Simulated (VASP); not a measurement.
# SrTiO3 (Pm-3m) in VASP: notebook

The runs below take SrTiO3 through single point, with PBE.

Program: VASP 6.6.1. These are calculated values, not measurements. Logs are shortened: lines on timing, memory, paths and dates and some standing lists are left out, and cuts for length are marked.

### Step 1. The cell of the first run

The structure is cubic, space group Pm-3m (No. 221). Conventional cell: a = 3.913 Å, b = 3.913 Å, c = 3.913 Å, α = 90.00°, β = 90.00°, γ = 90.00°. Within 3.6 Å of Sr (site symmetry m-3m) lie 12 O at 2.77 Å and 8 Ti at 3.39 Å. Ti (site symmetry m-3m) has 6 O at 1.96 Å within 2.6 Å. O (site symmetry 4/mmm) has 2 Ti at 1.96 Å within 2.6 Å.

### Step 2. Single point, PBE

File INCAR:

```
SYSTEM = SrTiO3
ALGO = Normal
EDIFF = 1E-6
ENCUT = 520
GGA = PE
ISIF = 2
ISMEAR = 0
LASPH = .TRUE.
LCHARG = .FALSE.
LREAL = .FALSE.
LWAVE = .FALSE.
NBANDS = 28
NELM = 80
PREC = Accurate
SIGMA = 0.05
```

File KPOINTS:

```
k-points
0
G
  4 4 4
  0 0 0
```

File POSCAR:

```
SrTiO3
1.0
    3.9131824966      0.0000000000      0.0000000000
    0.0000000000      3.9131824966      0.0000000000
    0.0000000000      0.0000000000      3.9131824966
Sr Ti O
1 1 3
Direct
    0.0000000000      0.0000000000      0.0000000000
    0.5000000000      0.5000000000      0.5000000000
    0.5000000000      0.5000000000      0.0000000000
    0.5000000000      0.0000000000      0.5000000000
    0.0000000000      0.5000000000      0.5000000000
```

Potentials or basis: VASP PAW PBE potentials, release 64 (Sr_sv, Ti_sv, O).

The run is started by

```bash
cat potpaw_PBE.64/Sr_sv/POTCAR potpaw_PBE.64/Ti_sv/POTCAR potpaw_PBE.64/O/POTCAR > POTCAR
mpirun -np 1 vasp_std > vasp.out
```

OUTCAR:

```text
SYSTEM = SrTiO3
   EDIFF = 1E-6
   ENCUT = 520
   GGA = PE
   ISIF = 2
   ISMEAR = 0
   LASPH = .TRUE.
   LREAL = .FALSE.
   NELM = 80
   PREC = Accurate

 ion  position               nearest neighbor table
   1  0.000  0.000  0.000-   3 2.77   4 2.77   5 2.77   4 2.77   5 2.77   3 2.77   5 2.77   5 2.77
                             3 2.77   4 2.77   4 2.77   3 2.77   2 3.39   2 3.39   2 3.39   2 3.39
   2  0.500  0.500  0.500-   3 1.96   4 1.96   5 1.96   3 1.96   4 1.96   5 1.96   1 3.39   1 3.39
                             1 3.39   1 3.39   1 3.39   1 3.39   1 3.39   1 3.39
   3  0.500  0.500  0.000-   2 1.96   2 1.96   1 2.77   1 2.77   1 2.77   1 2.77
   4  0.500  0.000  0.500-   2 1.96   2 1.96   1 2.77   1 2.77   1 2.77   1 2.77
   5  0.000  0.500  0.500-   2 1.96   2 1.96   1 2.77   1 2.77   1 2.77   1 2.77

  LATTYP: Found a simple cubic cell.
 ALAT       =     3.9131824966

  Lattice vectors:

 A1 = (   3.9131824966,   0.0000000000,   0.0000000000)
 A2 = (   0.0000000000,   3.9131824966,   0.0000000000)
 A3 = (   0.0000000000,   0.0000000000,   3.9131824966)

Analysis of symmetry for initial positions (statically):
=====================================================================
 Subroutine PRICEL returns:
 Original cell was already a primitive cell.

 Routine SETGRP: Setting up the symmetry group for a
 simple cubic supercell.

 Subroutine GETGRP returns: Found 48 space group operations
 (whereof 48 operations were pure point group operations)
 out of a pool of 48 trial point group operations.

The static configuration has the point symmetry O_h .

Analysis of symmetry for dynamics (positions and initial velocities):
=====================================================================
 Subroutine PRICEL returns:
 Original cell was already a primitive cell.

 Routine SETGRP: Setting up the symmetry group for a
 simple cubic supercell.

 Subroutine GETGRP returns: Found 48 space group operations
 (whereof 48 operations were pure point group operations)
 out of a pool of 48 trial point group operations.

The dynamic configuration has the point symmetry O_h .

 Subroutine INISYM returns: Found 48 space group operations
 (whereof 48 operations are pure point group operations),
 and found     1 'primitive' translations

----------------------------------------------------------------------------------------

                                     Primitive cell

  volume of cell :      59.9226
[... 81 lines left out ...]
   LREAL  =      F    real-space projection
   EDIFFG = 0.1E-04   stopping-criterion for IOM
   NSW    =      0    number of steps for IOM
   IBRION =     -1    ionic relax: 0-MD 1-quasi-New 2-CG
   NFREE  =      0    steps in history (QN), initial steepest desc. (CG)
   ISIF   =      2    stress and relaxation
   ISYM   =      2    0-nonsym 1-usesym 2-fastsym
   POTIM  = 0.5000    time-step for ionic-motion
   TEBEG  =    0.0;   TEEND  =   0.0 temperature during run
   PSTRESS=    0.0 pullay stress
   NELECT =      40.0000    total number of electrons
   NUPDOWN=      -1.0000    fix difference up-down
   EMIN   =  10.00;   EMAX   =-10.00  energy-range for DOS
   EFERMI =   0.00;   METHOD = LEGACY
   ISMEAR =     0;   SIGMA  =   0.05  broadening in eV -4-tet -1-fermi 0-gaus
   EFERMI_NEDOS =   21; number of points for ismear=-14 and -15
   IALGO  =     38    algorithm
   IMIX   =      4    mixing-type and parameters
     AMIX     =   0.40;   BMIX     =  1.00
     AMIX_MAG =   1.60;   BMIX_MAG =  1.00
  volume/ion in A,a.u.               =      11.98        80.88
  Fermi-wavevector in a.u.,A,eV,Ry     =   1.430753  2.703732 27.851870  2.047055
  Thomas-Fermi vector in A             =   2.550564
   LORBIT       =      0    0 simple, 1 ext, 2 COOP (PROOUT), +10 PAW based schemes
   GGA     = PE    functional components
   LHFCALC =     F    Hartree Fock is set to
   AEXX    =    0.0000 exact exchange contribution
   IVDW    =     0    specifies the selected vdW correction
   LEPSILON=     F    determine dielectric tensor
   LRPA    =     F    only Hartree local field effects (RPA)
 non-spin polarized calculation
 Gauss-broadening in eV      SIGMA  =   0.05
  energy-cutoff  :      520.00
  volume of cell :       59.92
 maximum number of plane-waves:      1640
 NGX is ok and might be reduce to    30
   NGX = 15   NGY = 15   NGZ = 15

 number of electron      40.0000001 magnetization

 Free energy of the ion-electron system (eV)
  ---------------------------------------------------
  ext. energy  EPLUGINS =         0.00000000
  ---------------------------------------------------
  free energy    TOTEN  =       -40.06935061 eV

  energy without entropy =      -40.06935061  energy(sigma->0) =      -40.06935061

 E-fermi :   4.4002     XC(G=0): -11.2378

 val. band max:        4.1189255802   @ k =   0.5000   0.5000   0.5000
 cond. band min:       5.9441201403   @ k =   0.0000   0.0000   0.0000
 fundamental gap:      1.8251945601
 Fermi energy:         4.4001611474

 k-point     1 :       0.0000    0.0000    0.0000
  band No.  band energies     occupation
      1     -52.3977      2.00000
      2     -28.6937      2.00000
      3     -28.6385      2.00000
      4     -28.6385      2.00000
      5     -28.6385      2.00000
      6     -13.2875      2.00000
[... 299 lines left out ...]
     27      12.4074      0.00000
     28      12.4074      0.00000

------------------------ aborting loop because EDIFF is reached ----------------------------------------

  FORCE on cell =-STRESS in cart. coord.  units (eV):
  Direction    XX          YY          ZZ          XY          YZ          ZX
  --------------------------------------------------------------------------------------
  -------------------------------------------------------------------------------------
  Total        1.4324501      1.4324501      1.4324501      0.0000000      0.0000000     -0.0000000
  in kB       38.3000891     38.3000891     38.3000891      0.0000000      0.0000000     -0.0000000
  external PRESSURE =      38.3000891 kB  Pullay stress =       0.0000000 kB

 VOLUME and BASIS-vectors are now :
 -----------------------------------------------------------------------------
  energy-cutoff  :      520.00
  volume of cell :       59.92
      direct lattice vectors                 reciprocal lattice vectors
     3.913182497  0.000000000  0.000000000     0.255546477  0.000000000  0.000000000
     0.000000000  3.913182497  0.000000000     0.000000000  0.255546477  0.000000000
     0.000000000  0.000000000  3.913182497     0.000000000  0.000000000  0.255546477

 POSITION                                       TOTAL-FORCE (eV/Angst)
 -----------------------------------------------------------------------------------
      0.00000      0.00000      0.00000         0.000000      0.000000      0.000000
      1.95659      1.95659      1.95659         0.000000      0.000000      0.000000
      1.95659      1.95659      0.00000         0.000000      0.000000      0.000000
      1.95659      0.00000      1.95659         0.000000      0.000000      0.000000
      0.00000      1.95659      1.95659         0.000000      0.000000      0.000000
 -----------------------------------------------------------------------------------
    total drift:                                0.000000      0.000000     -0.000000

  FREE ENERGIE OF THE ION-ELECTRON SYSTEM (eV)
  ---------------------------------------------------
  free  energy   TOTEN  =       -40.0693506093 eV

  energy  without entropy=      -40.0693506093  energy(sigma->0) =      -40.06935061
```

OSZICAR:

```text
N       E                     dE             d eps       ncg     rms          rms(c)
DAV:   1     0.444434575558E+03    0.44443E+03   -0.21359E+04   560   0.159E+03
DAV:   2    -0.467827881524E+01   -0.44911E+03   -0.43134E+03   652   0.438E+02
DAV:   3    -0.483340271675E+02   -0.43656E+02   -0.43356E+02   776   0.136E+02
DAV:   4    -0.503481149994E+02   -0.20141E+01   -0.20095E+01   856   0.247E+01
DAV:   5    -0.504007166263E+02   -0.52602E-01   -0.52587E-01   792   0.330E+00    0.264E+01
DAV:   6    -0.401069208381E+02    0.10294E+02   -0.52450E+01   740   0.640E+01    0.146E+01
DAV:   7    -0.401400663897E+02   -0.33146E-01   -0.74929E+00   708   0.205E+01    0.107E+01
DAV:   8    -0.401466568272E+02   -0.65904E-02   -0.13860E+00   652   0.125E+01    0.294E+00
DAV:   9    -0.400797714005E+02    0.66885E-01   -0.35746E-01   700   0.555E+00    0.114E+00
DAV:  10    -0.400743419768E+02    0.54294E-02   -0.83606E-02   704   0.209E+00    0.646E-01
DAV:  11    -0.400693118333E+02    0.50301E-02   -0.20454E-02   872   0.130E+00    0.121E-01
DAV:  12    -0.400693145564E+02   -0.27231E-05   -0.13761E-03   692   0.368E-01    0.863E-02
DAV:  13    -0.400693603644E+02   -0.45808E-04   -0.36517E-04   808   0.141E-01    0.495E-02
DAV:  14    -0.400693580015E+02    0.23629E-05   -0.43316E-05   720   0.429E-02    0.277E-02
DAV:  15    -0.400693507269E+02    0.72746E-05   -0.14320E-05   816   0.318E-02    0.124E-02
DAV:  16    -0.400693505602E+02    0.16669E-06   -0.11762E-05   636   0.202E-02    0.291E-03
DAV:  17    -0.400693506093E+02   -0.49150E-07   -0.77068E-07   380   0.759E-03
   1 F= -.40069351E+02 E0= -.40069351E+02  d E =-.240662E-16
```

stdout:

```text
POSCAR found type information on POSCAR SrTiO
 POSCAR found :  3 types and       5 ions
 scaLAPACK will be used
 LDA part: xc-table for (Slater+PW92), standard interpolation
 POSCAR, INCAR and KPOINTS ok, starting setup
 FFT: planning ... GRIDC
 FFT: planning ... GRID_SOFT
 FFT: planning ... GRID
 WAVECAR not read
 entering main loop
```

Run time: 23 s. Hardware: 1 thread of Intel Xeon Platinum 8259CL at 2.50GHz (Skylake/Cascade Lake), shared host; peak memory 0.17 GiB.

What came out:

```
Free energy            : -40.0694 eV
Pressure               : 3.8 GPa
Band gap on the k mesh : 1.83 eV, indirect (least direct gap 2.18 eV)
```

### Step 3. Single point, PBE

This run uses another cell than the first one, of 12.20 Å³/atom, 1.018 times its volume.

File INCAR:

```
ALGO = Normal
EDIFF = 1E-6
ENCUT = 520
GGA = PE
ISIF = 2
ISMEAR = 0
LASPH = T
LCHARG = F
LREAL = F
LWAVE = F
NBANDS = 28
NELM = 60
PREC = Accurate
SIGMA = 0.05
```

File KPOINTS:

```
k-points
0
Gamma
  4 4 4
```

Changes to POSCAR since step 2:

```diff
@@ -2,5 +2,5 @@
 1.0
-    3.9131824966      0.0000000000      0.0000000000
-    0.0000000000      3.9131824966      0.0000000000
-    0.0000000000      0.0000000000      3.9131824966
+    3.9367646676      0.0000000000      0.0000000000
+    0.0000000000      3.9367646676      0.0000000000
+    0.0000000000      0.0000000000      3.9367646676
 Sr Ti O
```

Potentials or basis: VASP PAW PBE potentials, release 64 (Sr_sv, Ti_sv, O).

The run is started by

```bash
cat potpaw_PBE.64/Sr_sv/POTCAR potpaw_PBE.64/Ti_sv/POTCAR potpaw_PBE.64/O/POTCAR > POTCAR
mpirun -np 1 vasp_std > vasp.out
```

OUTCAR:

```text
EDIFF = 1E-6
   ENCUT = 520
   GGA = PE
   ISIF = 2
   ISMEAR = 0
   LASPH = T
   LREAL = F
   NELM = 60
   PREC = Accurate

 ion  position               nearest neighbor table
   1  0.000  0.000  0.000-   3 2.78   4 2.78   5 2.78   4 2.78   5 2.78   3 2.78   5 2.78   5 2.78
                             3 2.78   4 2.78   4 2.78   3 2.78   2 3.41   2 3.41   2 3.41   2 3.41
   2  0.500  0.500  0.500-   3 1.97   4 1.97   5 1.97   3 1.97   4 1.97   5 1.97   1 3.41   1 3.41
                             1 3.41   1 3.41   1 3.41   1 3.41   1 3.41   1 3.41
   3  0.500  0.500  0.000-   2 1.97   2 1.97   1 2.78   1 2.78   1 2.78   1 2.78
   4  0.500  0.000  0.500-   2 1.97   2 1.97   1 2.78   1 2.78   1 2.78   1 2.78
   5  0.000  0.500  0.500-   2 1.97   2 1.97   1 2.78   1 2.78   1 2.78   1 2.78

  LATTYP: Found a simple cubic cell.
 ALAT       =     3.9367646676

  Lattice vectors:

 A1 = (   3.9367646676,   0.0000000000,   0.0000000000)
 A2 = (   0.0000000000,   3.9367646676,   0.0000000000)
 A3 = (   0.0000000000,   0.0000000000,   3.9367646676)

Analysis of symmetry for initial positions (statically):
[... 168 lines left out ...]
 cond. band min:       5.7644717674   @ k =   0.0000   0.0000   0.0000
 fundamental gap:      1.7912761066
 Fermi energy:         4.3570995082

 k-point     1 :       0.0000    0.0000    0.0000
  band No.  band energies     occupation
      1     -52.6172      2.00000
      2     -28.8961      2.00000
      3     -28.8468      2.00000
      4     -28.8468      2.00000
      5     -28.8468      2.00000
      6     -13.3678      2.00000
[... 299 lines left out ...]
     27      12.0574      0.00000
     28      12.0574      0.00000

------------------------ aborting loop because EDIFF is reached ----------------------------------------

  FORCE on cell =-STRESS in cart. coord.  units (eV):
  Direction    XX          YY          ZZ          XY          YZ          ZX
  --------------------------------------------------------------------------------------
  -------------------------------------------------------------------------------------
  Total        0.2347756      0.2347756      0.2347756      0.0000000     -0.0000000      0.0000000
  in kB        6.1651716      6.1651716      6.1651716      0.0000000     -0.0000000      0.0000000
  external PRESSURE =       6.1651716 kB  Pullay stress =       0.0000000 kB

 VOLUME and BASIS-vectors are now :
 -----------------------------------------------------------------------------
  energy-cutoff  :      520.00
  volume of cell :       61.01
      direct lattice vectors                 reciprocal lattice vectors
     3.936764668  0.000000000  0.000000000     0.254015692  0.000000000  0.000000000
     0.000000000  3.936764668  0.000000000     0.000000000  0.254015692  0.000000000
     0.000000000  0.000000000  3.936764668     0.000000000  0.000000000  0.254015692

 POSITION                                       TOTAL-FORCE (eV/Angst)
 -----------------------------------------------------------------------------------
      0.00000      0.00000      0.00000         0.000000      0.000000      0.000000
      1.96838      1.96838      1.96838         0.000000      0.000000      0.000000
      1.96838      1.96838      0.00000         0.000000      0.000000      0.000000
      1.96838      0.00000      1.96838         0.000000      0.000000      0.000000
      0.00000      1.96838      1.96838         0.000000      0.000000      0.000000
 -----------------------------------------------------------------------------------
    total drift:                                0.000000      0.000000     -0.000000

  FREE ENERGIE OF THE ION-ELECTRON SYSTEM (eV)
  ---------------------------------------------------
  free  energy   TOTEN  =       -40.0857925510 eV

  energy  without entropy=      -40.0857925510  energy(sigma->0) =      -40.08579255
```

OSZICAR:

```text
N       E                     dE             d eps       ncg     rms          rms(c)
DAV:   1     0.430350184504E+03    0.43035E+03   -0.21013E+04   560   0.158E+03
DAV:   2    -0.811022361891E+01   -0.43846E+03   -0.41622E+03   672   0.432E+02
DAV:   3    -0.484752228095E+02   -0.40365E+02   -0.40091E+02   772   0.131E+02
DAV:   4    -0.504457923268E+02   -0.19706E+01   -0.19662E+01   840   0.246E+01
DAV:   5    -0.504994717603E+02   -0.53679E-01   -0.53670E-01   784   0.312E+00    0.258E+01
DAV:   6    -0.401758399432E+02    0.10324E+02   -0.52419E+01   748   0.634E+01    0.141E+01
DAV:   7    -0.401726872506E+02    0.31527E-02   -0.79158E+00   728   0.210E+01    0.104E+01
DAV:   8    -0.401546348749E+02    0.18052E-01   -0.14335E+00   680   0.122E+01    0.299E+00
DAV:   9    -0.400986857501E+02    0.55949E-01   -0.32852E-01   704   0.511E+00    0.121E+00
DAV:  10    -0.400905500383E+02    0.81357E-02   -0.89713E-02   696   0.220E+00    0.639E-01
DAV:  11    -0.400858354485E+02    0.47146E-02   -0.17336E-02   864   0.117E+00    0.148E-01
DAV:  12    -0.400857902976E+02    0.45151E-04   -0.12063E-03   704   0.332E-01    0.118E-01
DAV:  13    -0.400857920697E+02   -0.17721E-05   -0.58650E-04   792   0.167E-01    0.406E-02
DAV:  14    -0.400858069453E+02   -0.14876E-04   -0.68977E-05   728   0.492E-02    0.355E-02
DAV:  15    -0.400857930179E+02    0.13927E-04   -0.40557E-05   772   0.606E-02    0.188E-02
DAV:  16    -0.400857924766E+02    0.54127E-06   -0.16664E-05   660   0.335E-02    0.357E-03
DAV:  17    -0.400857925510E+02   -0.74383E-07   -0.75841E-07   364   0.702E-03
   1 F= -.40085793E+02 E0= -.40085793E+02  d E =-.329938E-28
```

stdout:

```text
POSCAR found type information on POSCAR SrTiO
 POSCAR found :  3 types and       5 ions
 scaLAPACK will be used
 LDA part: xc-table for (Slater+PW92), standard interpolation
 POSCAR, INCAR and KPOINTS ok, starting setup
 FFT: planning ... GRIDC
 FFT: planning ... GRID_SOFT
 FFT: planning ... GRID
 WAVECAR not read
 entering main loop
```

Wall time 24 s (1 thread of Intel Xeon Platinum 8259CL at 2.50GHz (Skylake/Cascade Lake), shared host); peak memory 0.17 GiB.

Results:

- Free energy: -40.0858 eV
- Pressure: 0.6 GPa
- Band gap on the k mesh: 1.79 eV, indirect (least direct gap 2.16 eV)

A k mesh can miss the band edges. A hybrid or GW would open this gap; PBE tends to underestimate it.

### Step 4. Single point, PBE

This run uses another cell than the first one, of 12.99 Å³/atom, 1.084 times its volume.

File INCAR:

```
SYSTEM = SrTiO3
PREC     = Accurate       ! precision mode
ENCUT    = 520            ! plane-wave cutoff, eV
EDIFF    = 1E-6           ! SCF threshold, eV
ISMEAR   = 0              ! smearing method
SIGMA    = 0.05           ! smearing width, eV
LREAL    = .FALSE.        ! projectors in reciprocal space
LASPH    = .TRUE.         ! aspherical terms in the spheres
NELM     = 100            ! most SCF steps
ALGO     = Normal         ! electronic algorithm
ISIF     = 2              ! what is computed and relaxed
LWAVE    = .FALSE.        ! write WAVECAR
LCHARG   = .FALSE.        ! write CHGCAR
GGA      = PE             ! functional
NBANDS   = 28             ! bands
```

File KPOINTS:

```
Automatic mesh
0
G
  4 4 4
  0 0 0
```

Changes to POSCAR since step 3:

```diff
@@ -2,5 +2,5 @@
 1.0
-    3.9367646676      0.0000000000      0.0000000000
-    0.0000000000      3.9367646676      0.0000000000
-    0.0000000000      0.0000000000      3.9367646676
+    4.0200000000      0.0000000000      0.0000000000
+    0.0000000000      4.0200000000      0.0000000000
+    0.0000000000      0.0000000000      4.0200000000
 Sr Ti O
```

The run is started by

```bash
cat potpaw_PBE.64/Sr_sv/POTCAR potpaw_PBE.64/Ti_sv/POTCAR potpaw_PBE.64/O/POTCAR > POTCAR
mpirun -np 1 vasp_std > vasp.out
```

It took 22 s on 1 thread of Intel Xeon Platinum 8259CL at 2.50GHz (Skylake/Cascade Lake), shared host; peak memory 0.17 GiB.

It converged, with:

```
Free energy            : -39.9824 eV
Pressure               : -8.8 GPa
Band gap on the k mesh : 1.67 eV, indirect (least direct gap 2.06 eV)
```

Levels at points of the mesh, in eV from the valence-band top:
| k point | band 16 | band 17 | band 18 | band 19 | band 20 | band 21 | band 22 | band 23 | band 24 | band 25 |
| --- | --- | --- | --- | --- | --- | --- | --- | --- | --- | --- |
| (0.00, 0.00, 0.00) | -1.03 | -1.03 | -0.39 | -0.39 | -0.39 | 1.67 | 1.67 | 1.67 | 3.69 | 3.69 |
| (0.50, 0.00, 0.00) | -2.15 | -2.15 | -1.73 | -0.73 | -0.73 | 1.80 | 3.33 | 3.33 | 3.70 | 5.65 |
| (0.50, 0.50, 0.00) | -2.55 | -1.76 | -1.48 | -1.48 | -0.08 | 3.33 | 3.33 | 3.74 | 4.54 | 7.40 |
| (0.50, 0.50, 0.50) | -3.49 | -3.49 | 0.00 | 0.00 | 0.00 | 3.91 | 3.91 | 3.91 | 6.60 | 6.60 |

A k mesh can miss the band edges. Expect the measured gap to be larger: semilocal functionals such as PBE lack the derivative discontinuity.

### Step 5. Overview

| cell | gap on the mesh (eV) | pressure (GPa) |
| --- | --- | --- |
| a = 3.913 Å, 5 atoms | 1.83 | 3.8 |
| a = 3.937 Å, 5 atoms | 1.79 | 0.6 |
| a = 4.020 Å, 5 atoms | 1.67 | -8.8 |

Alike in all rows: task single point; level PBE; potentials or basis VASP PAW PBE potentials, release 64 (Sr_sv, Ti_sv, O); no spin polarisation; k mesh 4 × 4 × 4; cutoff (eV) 520; smearing gaussian 0.05 eV.

Absolute energies hang on the potentials; compare differences alone.
